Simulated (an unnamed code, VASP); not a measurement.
# One calculation of SiC, two programs

```
Si C
1.0
     0.00000    6.07315    0.00000
    -5.25950   -3.03658    0.00000
     0.00000    0.00000   21.64000
Si C
4 4
Direct
  0.16667 0.33333 0.66696
  0.16513 0.83252 0.66694
  0.66588 0.33330 0.66772
  0.66586 0.83406 0.66694
  0.33255 0.16564 0.66805
  0.33255 0.66664 0.66691
  0.83355 0.16764 0.66805
  0.83155 0.66663 0.66802
```

Alike in both runs: task single point; functional LDA; k mesh 6 × 6 × 1; occupations gaussian, width 0.04 eV; no spin polarisation.

|  | VASP | unnamed code |
| --- | --- | --- |
| version | VASP 6.6.1 | unnamed code |
| potentials or method | VASP PAW LDA potentials, release 64 (Si, C) | scalar-relativistic, plane waves, PAW |
| plane-wave cutoff (eV) | 520 | 420 |
| valence electrons in the cell | 32 | 32 |

|  | VASP | unnamed code | unnamed code less VASP |
| --- | --- | --- | --- |
| gap on the k mesh at the Fermi level (eV) | 2.57 | 2.59 | +0.013 |
| least direct gap on the mesh (eV) | 2.68 | 2.69 | +0.013 |
| rms of the force components (eV/Å) | 0.057 | 0.057 | -0.0001 |

The unnamed code warns that its potentials were made for another functional, while VASP's fit it. LDA's correlation is that of Perdew and Zunger in VASP and of Perdew and Wang (1992) in the unnamed code. Atom by atom the forces differ by 0.000 eV/Å (rms over components). The unnamed code's warnings: near symmetry operation missed by atoms, xc potential rough in thin density.

Run times:

- unnamed code: 25 s of wall time on 4 threads of an Intel Xeon at 2.5 GHz (Skylake/Cascade Lake), started by `dft run input.yaml --threads 4 --pin off --max-ram 12288MiB --backend cpu --events-out ev --progress --plain --runs-dir out`.

Each run was timed once on a host shared with other jobs, which can slow it. A run may also have computed things that aren't shown. The unnamed code was a development build.
